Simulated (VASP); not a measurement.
Set up this calculation in VASP 6.6.1, as the native input.

| Quantity | Value |
| --- | --- |
| Task | single point |
| Functional | PBE |
| Potentials or basis | VASP PAW PBE potentials, release 64 (Ca_sv, S) |
| Cutoff | 500 eV |
| k mesh | 8 × 8 × 8 |
| Occupations | gaussian, width 0.02 eV |
| Spin | no spin polarisation |
| Dipole correction | no |
| Further INCAR settings | ALGO = Normal; EDIFF = 1e-06; NBANDS = 15 |

The structure of CaS lies in POSCAR:

```
CaS
1.0
    0.0000000000      2.8558999232      2.8558999232
    2.8558999232      0.0000000000      2.8558999232
    2.8558999232      2.8558999232      0.0000000000
Ca S
1 1
Direct
    0.0000000000      0.0000000000      0.0000000000
    0.5000000000      0.5000000000      0.5000000000
```

These files were run (other wordings do the same):

INCAR

```
SYSTEM = CaS
  PREC = Accurate
  ENCUT = 500
  EDIFF = 1E-6
  ISMEAR = 0
  SIGMA = 0.02
  LREAL = .False.
  LASPH = .True.
  NELM = 120
  ALGO = Normal
  ISIF = 2
  LWAVE = .False.
  LCHARG = .False.
  GGA = PE
  NBANDS = 15
  GGA_COMPAT = .False.
```

KPOINTS

```
Automatic mesh
0
Gamma
  8 8 8
  0 0 0
```

Potentials or basis: VASP PAW PBE potentials, release 64 (Ca_sv, S).

The run is started by

```console
$ cat potpaw_PBE.64/Ca_sv/POTCAR potpaw_PBE.64/S/POTCAR > POTCAR
$ mpirun -np 1 vasp_std > vasp.out
```

It gave:

```
Pressure               : 0.1 GPa
Band gap on the k mesh : 2.38 eV (least direct gap 3.18 eV)
```

It took 34 s on 1 thread of Intel(R) Xeon(R) Platinum 8259CL CPU @ 2.50GHz (Skylake/Cascade Lake), with other jobs on the host, peak memory 0.17 GiB.
